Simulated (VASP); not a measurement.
# GaF in VASP: a series of runs

Runs on GaF. Level: PBE. Tasks: single point.

Program: VASP 6.6.1. These are calculated values, not measurements. Logs are shortened: lines on timing, memory, paths and dates and some standing lists are left out, and cuts for length are marked.

## Step 1: The cell of the first run

Symmetry: Imm2, No. 44, orthorhombic system. Conventional cell: a = 3.985 Å, b = 4.065 Å, c = 5.692 Å, α = 90.00°, β = 90.00°, γ = 90.00°. Within 3.2 Å of Ga (site symmetry mm2) lie 4 F at 2.45 to 2.48 Å. Within 3.2 Å of F (site symmetry mm2) lie 4 Ga at 2.45 to 2.48 Å.

## Step 2: Single point, PBE

The input, INCAR:

```
SYSTEM = GaF
PREC = Accurate
ENCUT = 600
EDIFF = 1E-6
ISMEAR = -1
SIGMA = 0.05
LREAL = .False.
LASPH = .True.
NELM = 120
ALGO = Normal
ISIF = 2
LWAVE = .False.
LCHARG = .False.
GGA = PE
NBANDS = 17
GGA_COMPAT = .False.
```

The input, KPOINTS:

```
regular mesh
0
Gamma
  7 7 7
  0 0 0
```

The input, POSCAR:

```
GaF
1.0
   -0.0284624000      2.8462400000      2.8462400000
    2.8462400000     -0.0284624000      2.8462400000
    2.8177776000      2.8177776000      0.0000000000
Ga F
1 1
Direct
    0.2500000000      0.2500000000      0.2500000000
    0.0000000000      0.0000000000      0.0000000000
```

Potentials or basis: VASP PAW PBE potentials, release 64 (Ga_d, F).

Launch:

```bash
> cat potpaw_PBE.64/Ga_d/POTCAR potpaw_PBE.64/F/POTCAR > POTCAR
> mpirun -np 1 vasp_std > vasp.out
```

OUTCAR:

```text
SYSTEM = GaF
   PREC = Accurate
   ENCUT = 600
   EDIFF = 1E-6
   ISMEAR = -1
   LREAL = .False.
   LASPH = .True.
   NELM = 120
   ISIF = 2
   GGA = PE

 ion  position               nearest neighbor table
   1  0.250  0.250  0.250-
   2  0.000  0.000  0.000-

  LATTYP: Found a body centered orthorhombic cell.
 ALAT       =     3.9849392977
 B/A-ratio  =     1.0202020202
 C/A-ratio  =     1.4284985479

  Lattice vectors:

 A1 = (   0.0284624000,  -2.8462400000,  -2.8462400000)
 A2 = (  -0.0284624000,   2.8462400000,  -2.8462400000)
 A3 = (   2.8462400000,  -0.0284624000,   2.8462400000)

Analysis of symmetry for initial positions (statically):
=====================================================================
 Subroutine PRICEL returns:
 Original cell was already a primitive cell.

 Routine SETGRP: Setting up the symmetry group for a
 body centered orthorhombic supercell.

 Subroutine GETGRP returns: Found  4 space group operations
 (whereof  4 operations were pure point group operations)
 out of a pool of  8 trial point group operations.

The static configuration has the point symmetry C_2v.

Analysis of symmetry for dynamics (positions and initial velocities):
=====================================================================
 Subroutine PRICEL returns:
 Original cell was already a primitive cell.

 Routine SETGRP: Setting up the symmetry group for a
 body centered orthorhombic supercell.

 Subroutine GETGRP returns: Found  4 space group operations
 (whereof  4 operations were pure point group operations)
 out of a pool of  8 trial point group operations.

The dynamic configuration has the point symmetry C_2v.

 Subroutine INISYM returns: Found  4 space group operations
 (whereof  4 operations are pure point group operations),
 and found     1 'primitive' translations

----------------------------------------------------------------------------------------

                                     Primitive cell

  volume of cell :      46.1106

  direct lattice vectors                    reciprocal lattice vectors
    -0.028462400  2.846240000  2.846240000    -0.173931048  0.173931048  0.175670358
     2.846240000 -0.028462400  2.846240000     0.173931048 -0.173931048  0.175670358
     2.817777600  2.817777600  0.000000000     0.177444806  0.177444806 -0.175670358

  length of vectors
     4.025291838  4.025291838  3.984939298     0.302264939  0.302264939  0.306322368

  position of ions in fractional coordinates (direct lattice)
     0.250000000  0.250000000  0.250000000
     0.000000000  0.000000000  0.000000000

  ion indices of the primitive-cell ions
   primitive index   ion index
                 1           1
                 2           2

----------------------------------------------------------------------------------------

 KPOINTS: regular mesh

Automatic generation of k-mesh.
 Grid dimensions read from file:
 generate k-points for:    7    7    7

 Generating k-lattice:

  Cartesian coordinates                     Fractional coordinates (reciprocal lattice)
    -0.024847293  0.024847293  0.025095765     0.142857143  0.000000000  0.000000000
     0.024847293 -0.024847293  0.025095765     0.000000000  0.142857143  0.000000000
     0.025349258  0.025349258 -0.025095765    -0.000000000 -0.000000000  0.142857143

  Length of vectors
     0.043180706  0.043180706  0.043760338

  Shift w.r.t. Gamma in fractional coordinates (k-lattice)
     0.000000000  0.000000000  0.000000000

 Subroutine IBZKPT returns following result:
 ===========================================

 Found     64 irreducible k-points:

 Following reciprocal coordinates:
            Coordinates               Weight
  0.000000  0.000000  0.000000      1.000000
  0.142857  0.000000  0.000000      4.000000
  0.285714  0.000000  0.000000      4.000000
  0.428571 -0.000000  0.000000      4.000000
  0.142857  0.142857  0.000000      2.000000
  0.285714  0.142857  0.000000      4.000000
[... 16 lines left out ...]
 -0.142857  0.000000  0.142857      8.000000
  0.285714  0.285714  0.142857      4.000000
 [... further k-points ...]
   k-points           NKPTS =     64   k-points in BZ     NKDIM =     64   number of bands    NBANDS=     17
   number of dos      NEDOS =    301   number of ions     NIONS =      2
   total plane-waves  NPLWV =  32768
   dimension x,y,z NGX =    32 NGY =   32 NGZ =   32
   dimension x,y,z NGXF=    64 NGYF=   64 NGZF=   64
   ions per type =               1   1
   NGX,Y,Z   is equivalent  to a cutoff of  13.22, 13.22, 13.35 a.u.
   NGXF,Y,Z  is equivalent  to a cutoff of  26.43, 26.43, 26.70 a.u.
 SYSTEM =  GaF
   PREC   = accura    normal or accurate (medium, high low for compatibility)
   ISTART =      0    job   : 0-new  1-cont  2-samecut
   ICHARG =      2    charge: 1-file 2-atom 10-const
   ISPIN  =      1    spin polarized calculation?
   LNONCOLLINEAR =      F non collinear calculations
   LSORBIT =      F    spin-orbit coupling
   LASPH  =      T    aspherical Exc in radial PAW
   ENCUT  =  600.0 eV  44.10 Ry    6.64 a.u.   8.04  8.04  7.96*2*pi/ulx,y,z
   NELM   =    120;   NELMIN=  2; NELMDL= -5     # of ELM steps
   EDIFF  = 0.1E-05   stopping-criterion for ELM
   LREAL  =      F    real-space projection
   EDIFFG = 0.1E-04   stopping-criterion for IOM
   NSW    =      0    number of steps for IOM
   IBRION =     -1    ionic relax: 0-MD 1-quasi-New 2-CG
   NFREE  =      0    steps in history (QN), initial steepest desc. (CG)
   ISIF   =      2    stress and relaxation
   ISYM   =      2    0-nonsym 1-usesym 2-fastsym
   POTIM  = 0.5000    time-step for ionic-motion
   TEBEG  =    0.0;   TEEND  =   0.0 temperature during run
   PSTRESS=    0.0 pullay stress
   NELECT =      20.0000    total number of electrons
   NUPDOWN=      -1.0000    fix difference up-down
   EMIN   =  10.00;   EMAX   =-10.00  energy-range for DOS
   EFERMI =   0.00;   METHOD = LEGACY
   ISMEAR =    -1;   SIGMA  =   0.05  broadening in eV -4-tet -1-fermi 0-gaus
   EFERMI_NEDOS =   21; number of points for ismear=-14 and -15
   IALGO  =     38    algorithm
   IMIX   =      4    mixing-type and parameters
     AMIX     =   0.40;   BMIX     =  1.00
     AMIX_MAG =   1.60;   BMIX_MAG =  1.00
  volume/ion in A,a.u.               =      23.06       155.58
[... 24 lines left out ...]

 E-fermi :   1.0869     XC(G=0):  -7.9751

 val. band max:       -0.0672103222   @ k =  -0.4286  -0.4286   0.1429
 cond. band min:       2.4413878811   @ k =   0.4286   0.0000   0.4286
 fundamental gap:      2.5085982033
 Fermi energy:         1.0869022781

 k-point     1 :       0.0000    0.0000    0.0000
  band No.  band energies     occupation
      1     -21.8514      2.00000
      2     -13.4889      2.00000
      3     -13.4881      2.00000
      4     -13.4869      2.00000
      5     -13.4661      2.00000
      6     -13.4660      2.00000
[... 9 lines left out ...]
     16      13.5335      0.00000
     17      13.6783      0.00000

 k-point     2 :       0.1429    0.0000    0.0000
  band No.  band energies     occupation
      1     -21.8435      2.00000
      2     -13.4859      2.00000
      3     -13.4845      2.00000
      4     -13.4815      2.00000
      5     -13.4661      2.00000
      6     -13.4659      2.00000
[... 9 lines left out ...]
     16      13.0383      0.00000
     17      13.1883      0.00000

 k-point     3 :       0.2857    0.0000    0.0000
  band No.  band energies     occupation
      1     -21.8257      2.00000
      2     -13.4823      2.00000
      3     -13.4813      2.00000
      4     -13.4648      2.00000
      5     -13.4641      2.00000
      6     -13.4630      2.00000
[... 9 lines left out ...]
     16      12.7016      0.00000
     17      13.5758      0.00000

 k-point     4 :       0.4286   -0.0000    0.0000
  band No.  band energies     occupation
      1     -21.8115      2.00000
      2     -13.4817      2.00000
      3     -13.4810      2.00000
      4     -13.4604      2.00000
      5     -13.4583      2.00000
      6     -13.4502      2.00000
[... 9 lines left out ...]
     16      12.5249      0.00000
     17      13.5219      0.00000

 k-point     5 :       0.1429    0.1429    0.0000
  band No.  band energies     occupation
      1     -21.8406      2.00000
      2     -13.4834      2.00000
      3     -13.4820      2.00000
      4     -13.4817      2.00000
      5     -13.4679      2.00000
      6     -13.4645      2.00000
[... 9 lines left out ...]
     16      14.2034      0.00000
     17      14.4736      0.00000

 k-point     6 :       0.2857    0.1429    0.0000
  band No.  band energies     occupation
      1     -21.8259      2.00000
      2     -13.4806      2.00000
      3     -13.4772      2.00000
      4     -13.4714      2.00000
      5     -13.4652      2.00000
      6     -13.4618      2.00000
[... 9 lines left out ...]
     16      14.1092      0.00000
     17      14.1355      0.00000

 k-point     7 :       0.4286    0.1429    0.0000
  band No.  band energies     occupation
      1     -21.8106      2.00000
      2     -13.4804      2.00000
      3     -13.4765      2.00000
      4     -13.4662      2.00000
      5     -13.4579      2.00000
      6     -13.4497      2.00000
[... 9 lines left out ...]
     16      13.4248      0.00000
     17      14.4098      0.00000

 k-point     8 :      -0.4286    0.1429    0.0000
  band No.  band energies     occupation
      1     -21.8062      2.00000
      2     -13.4808      2.00000
      3     -13.4770      2.00000
      4     -13.4627      2.00000
      5     -13.4587      2.00000
      6     -13.4436      2.00000
[... 9 lines left out ...]
     16      12.8193      0.00000
     17      14.7188      0.00000
[... 203 lines left out ...]
      1     -21.8262      2.00000
      2     -13.4802      2.00000
      3     -13.4778      2.00000
      4     -13.4712      2.00000
      5     -13.4651      2.00000
      6     -13.4623      2.00000
[... 9 lines left out ...]
     16      14.0230      0.00000
     17      14.2789      0.00000

 k-point    20 :       0.4286    0.0000    0.1429
  band No.  band energies     occupation
      1     -21.8108      2.00000
      2     -13.4802      2.00000
      3     -13.4768      2.00000
      4     -13.4655      2.00000
      5     -13.4593      2.00000
      6     -13.4493      2.00000
[... 9 lines left out ...]
     16      13.3222      0.00000
     17      14.5454      0.00000

 k-point    21 :      -0.4286    0.0000    0.1429
  band No.  band energies     occupation
      1     -21.8059      2.00000
      2     -13.4806      2.00000
      3     -13.4773      2.00000
      4     -13.4619      2.00000
      5     -13.4599      2.00000
      6     -13.4428      2.00000
[... 9 lines left out ...]
     16      12.6951      0.00000
     17      14.8075      0.00000

 k-point    22 :      -0.2857    0.0000    0.1429
  band No.  band energies     occupation
      1     -21.8152      2.00000
      2     -13.4802      2.00000
      3     -13.4782      2.00000
      4     -13.4655      2.00000
      5     -13.4629      2.00000
      6     -13.4515      2.00000
[... 9 lines left out ...]
     16      12.3390      0.00000
     17      14.4770      0.00000

 k-point    23 :      -0.1429    0.0000    0.1429
  band No.  band energies     occupation
      1     -21.8317      2.00000
      2     -13.4826      2.00000
      3     -13.4813      2.00000
      4     -13.4717      2.00000
      5     -13.4673      2.00000
      6     -13.4625      2.00000
[... 9 lines left out ...]
     16      12.2445      0.00000
     17      14.1701      0.00000

 k-point    24 :       0.2857    0.2857    0.1429
  band No.  band energies     occupation
      1     -21.8254      2.00000
      2     -13.4804      2.00000
      3     -13.4786      2.00000
      4     -13.4703      2.00000
      5     -13.4641      2.00000
      6     -13.4621      2.00000
[... 9 lines left out ...]
     16      13.9244      0.00000
     17      14.2956      0.00000

 [... further k-points ...]

------------------------ aborting loop because EDIFF is reached ----------------------------------------

  FORCE on cell =-STRESS in cart. coord.  units (eV):
  Direction    XX          YY          ZZ          XY          YZ          ZX
  --------------------------------------------------------------------------------------
  -------------------------------------------------------------------------------------
  Total       -0.0442719     -0.0442719     -0.0442529     -0.0359624      0.0000000      0.0000000
  in kB       -1.5382895     -1.5382895     -1.5376261     -1.2495627      0.0000000      0.0000000
  external PRESSURE =      -1.5380684 kB  Pullay stress =       0.0000000 kB

 VOLUME and BASIS-vectors are now :
 -----------------------------------------------------------------------------
  energy-cutoff  :      600.00
  volume of cell :       46.11
      direct lattice vectors                 reciprocal lattice vectors
    -0.028462400  2.846240000  2.846240000    -0.173931048  0.173931048  0.175670358
     2.846240000 -0.028462400  2.846240000     0.173931048 -0.173931048  0.175670358
     2.817777600  2.817777600  0.000000000     0.177444806  0.177444806 -0.175670358

 POSITION                                       TOTAL-FORCE (eV/Angst)
 -----------------------------------------------------------------------------------
      1.40889      1.40889      1.42312         0.000000      0.000000     -0.004662
      0.00000      0.00000      0.00000         0.000000      0.000000      0.004662
 -----------------------------------------------------------------------------------
    total drift:                               -0.000000     -0.000000      0.000146

  FREE ENERGIE OF THE ION-ELECTRON SYSTEM (eV)
  ---------------------------------------------------
  free  energy   TOTEN  =        -7.5409028012 eV

  energy  without entropy=       -7.5409028012  energy(sigma->0) =       -7.54090280
```

Run time: 37 s. Hardware: 1 thread of Intel Xeon (Emerald Rapids), shared host; peak memory 0.21 GiB.

What came out:

| Item | Value |
| --- | --- |
| Free energy | -7.5409 eV |
| Pressure | -0.2 GPa |
| Largest force | 0.005 eV/Å |
| Band gap on the k mesh | 2.51 eV (least direct gap 2.55 eV) |

Forces in eV/Å, atoms in the order of the input:
```
Ga   0.000  0.000 -0.005
F    0.000  0.000  0.005
```

## Step 3: Single point, PBE

The input, INCAR:

```
SYSTEM = GaF
ALGO     = Normal         ! electronic algorithm
EDIFF    = 1E-6           ! SCF threshold, eV
ENCUT    = 600            ! plane-wave cutoff, eV
GGA      = PE             ! functional
GGA_COMPAT= .FALSE.      
ISIF     = 2              ! what is computed and relaxed
ISMEAR   = -1             ! smearing method
LASPH    = .TRUE.         ! aspherical terms in the spheres
LCHARG   = .TRUE.         ! write CHGCAR
LELF     = .TRUE.         ! ELF
LREAL    = .FALSE.        ! projectors in reciprocal space
LVHAR    = .TRUE.       
LWAVE    = .FALSE.        ! write WAVECAR
NBANDS   = 17             ! bands
NELM     = 120            ! most SCF steps
PREC     = Accurate       ! precision mode
SIGMA    = 0.05           ! smearing width, eV
```

The input, KPOINTS:

```
k-points
0
G
  7 7 7
  0 0 0
```

The input, POSCAR:

```
GaF
1.0
    0.0142312000      2.8462400000      2.8462400000
    2.8462400000      0.0142312000      2.8462400000
    2.8604712000      2.8604712000      0.0000000000
Ga F
1 1
Direct
    0.2500000000      0.2500000000      0.2500000000
    0.0000000000      0.0000000000      0.0000000000
```

Potentials or basis: VASP PAW PBE potentials, release 64 (Ga_d, F).

Launch:

```bash
> cat potpaw_PBE.64/Ga_d/POTCAR potpaw_PBE.64/F/POTCAR > POTCAR
> mpirun -np 1 vasp_std > vasp.out
```

Wall time 39 s (1 thread of Intel Xeon 8481C, shared host); peak memory 0.21 GiB.

Results (log left out):

| Property | Result |
| --- | --- |
| Free energy | -7.5406 eV |
| Pressure | -0.2 GPa |
| Band gap on the k mesh | 2.51 eV (least direct gap 2.55 eV) |

Forces in eV/Å, atoms in the order of the input:
```
Ga   0.000  0.000  0.002
F    0.000  0.000 -0.002
```

Stress tensor (GPa, compression positive):
```
-0.16  0.06  0.00
 0.06 -0.16  0.00
 0.00  0.00 -0.16
```

Levels at points of the mesh, in eV from the valence-band top:
| k point | band 7 | band 8 | band 9 | band 10 | band 11 | band 12 | band 13 | band 14 |
| --- | --- | --- | --- | --- | --- | --- | --- | --- |
| (0.00, 0.00, 0.00) | -3.92 | -3.24 | -3.23 | -3.23 | 6.50 | 6.55 | 6.60 | 9.96 |

A k mesh can miss the band edges.

## Step 4: Single point, PBE

The input, INCAR:

```
SYSTEM = GaF
PREC = Accurate
ENCUT = 600
EDIFF = 1E-6
ISMEAR = -1
SIGMA = 0.05
LREAL = .FALSE.
LASPH = .TRUE.
NELM = 120
ALGO = Normal
ISIF = 2
LWAVE = .FALSE.
LCHARG = .FALSE.
GGA = PE
NBANDS = 17
GGA_COMPAT = .FALSE.
```

The input, KPOINTS:

```
Automatic mesh
0
G
  7 7 7
  0 0 0
```

The input, POSCAR:

```
GaF
1.0
    0.0284624000      2.8462400000      2.8462400000
    2.8462400000      0.0284624000      2.8462400000
    2.8747024000      2.8747024000      0.0000000000
Ga F
1 1
Direct
    0.2500000000      0.2500000000      0.2500000000
    0.0000000000      0.0000000000      0.0000000000
```

Launch:

```bash
> cat potpaw_PBE.64/Ga_d/POTCAR potpaw_PBE.64/F/POTCAR > POTCAR
> mpirun -np 1 vasp_std > vasp.out
```

Wall time 25 s (1 thread of Intel Xeon 8481C, shared host); peak memory 0.21 GiB.

The run converged. Its results:

```yaml
Free_energy: -7.5409 eV
Pressure: -0.2 GPa
Largest_force: 0.005 eV/Å
Band_gap_on_the_k_mesh: 2.51 eV (least direct gap 2.55 eV)
```

Forces on the atoms (eV/Å):
```
Ga   0.000  0.000  0.005
F    0.000  0.000 -0.005
```

Stress tensor (GPa, compression positive):
```
-0.15  0.13  0.00
 0.13 -0.15  0.00
 0.00  0.00 -0.15
```

Levels at points of the mesh, in eV from the valence-band top:
```
           k point  band 7  band 8  band 9  band 10  band 11  band 12  band 13  band 14
(0.00, 0.00, 0.00)   -3.92   -3.24   -3.23    -3.22     6.44     6.55     6.66     9.96
```

A k mesh can miss the band edges.

## Step 5: Single point, PBE

INCAR, as its differences from that of step 4:

```diff
@@ -4,4 +4,4 @@
 EDIFF = 1E-6
-ISMEAR = -1
-SIGMA = 0.05
+ISMEAR = 0
+SIGMA = 0.01
 LREAL = .FALSE.
```

The input, KPOINTS:

```
regular mesh
0
G
  8 8 8
  0 0 0
```

The input, POSCAR:

```
GaF
1.0
    0.0000000000      2.8462400000      2.8462400000
    2.8462400000      0.0000000000      2.8462400000
    2.8462400000      2.8462400000      0.0000000000
Ga F
1 1
Direct
    0.2500000000      0.2500000000      0.2500000000
    0.0000000000      0.0000000000      0.0000000000
```

Launch:

```bash
> cat potpaw_PBE.64/Ga_d/POTCAR potpaw_PBE.64/F/POTCAR > POTCAR
> mpirun -np 1 vasp_std > vasp.out
```

It took 32 s on 1 thread of Intel Xeon 8481C, shared host; peak memory 0.18 GiB.

It converged, with:

```yaml
Free_energy: -7.5405 eV
Pressure: -0.2 GPa
Band_gap_on_the_k_mesh: 2.27 eV (least direct gap 2.28 eV)
```

Levels at points of the mesh, in eV from the valence-band top:
```csv
k point,band 7,band 8,band 9,band 10,band 11,band 12,band 13,band 14
"(0.00, 0.00, 0.00)",-3.93,-3.25,-3.25,-3.25,6.53,6.53,6.53,9.95
"(0.50, 0.00, 0.00)",-5.14,-3.39,-3.39,-1.04,2.78,6.45,6.45,10.53
"(0.50, 0.50, 0.00)",-5.07,-3.66,-3.66,-0.01,2.27,6.11,6.11,7.62
```

A k mesh can miss the band edges.

## Step 6: Overview

| cell | k mesh | smearing | gap on the mesh (eV) | pressure (GPa) |
| --- | --- | --- | --- | --- |
| a = 4.025, b = 4.025, c = 3.985 Å, angles 60.3, 60.3, 60.7°, 2 atoms | 7 × 7 × 7 | fermi-dirac 0.05 eV | 2.51 | -0.2 |
| a = 4.025, b = 4.025, c = 4.045 Å, angles 59.8, 59.8, 59.7°, 2 atoms | 7 × 7 × 7 | fermi-dirac 0.05 eV | 2.51 | -0.2 |
| a = 4.025, b = 4.025, c = 4.065 Å, angles 59.7, 59.7, 59.3°, 2 atoms | 7 × 7 × 7 | fermi-dirac 0.05 eV | 2.51 | -0.2 |
| a = 4.025 Å, angles 60.0°, 2 atoms | 8 × 8 × 8 | gaussian 0.01 eV | 2.27 | -0.2 |

Alike in all rows: task single point; level PBE; potentials or basis VASP PAW PBE potentials, release 64 (Ga_d, F); no spin polarisation; cutoff (eV) 600.

Absolute energies hang on the potentials; compare differences alone.
